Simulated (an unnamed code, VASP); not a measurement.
**C in VASP and in the unnamed code**

```
C
1.0
     2.46496    0.00000    0.00000
    -1.23248    2.13472    0.00000
     0.00000    0.00000   26.00240
C
2
Direct
  0.66667 0.33333 0.49998
  0.33333 0.66667 0.50002
```

Alike in both runs: task single point; functional PBE; dispersion D3(BJ); k mesh 9 × 9 × 1; occupations gaussian, width 0.1 eV; no spin polarisation.

|  | VASP | unnamed code |
| --- | --- | --- |
| version | VASP 6.6.1 | unnamed code |
| potentials or method | VASP PAW PBE potentials, release 64 (C) | scalar-relativistic, plane waves, PAW |
| plane-wave cutoff (eV) | 520 | 420 |
| valence electrons in the cell | 8 | 8 |

```csv
,VASP,unnamed code,unnamed code less VASP
gap on the k mesh at the Fermi level (eV),none,none,-
rms of the force components (eV/Å),0.012,0.012,0.0000
"work function, face that differs most (eV)",4.24,4.24,0.000
```

Atom by atom the forces differ by 0.000 eV/Å (rms over components). A gap of «none» marks a metal or a gap that the smearing closes.

Run times:

|  | VASP | unnamed code |
| --- | --- | --- |
| wall time | not given | 1.3 s |
| run on | 1 core | 1 thread |
| processor | Intel Xeon 8259CL | Arm Neoverse V1 |
| launch command | `mpirun -np 1 vasp_std > vasp.out` | `dft run input.yaml --threads 1 --pin off --max-ram 3072MiB --backend cpu --events-out ev --progress --plain --runs-dir out` |

Each run was timed once on a shared host, so it is rough. A time includes anything else that the run computed. The unnamed code was a development build.
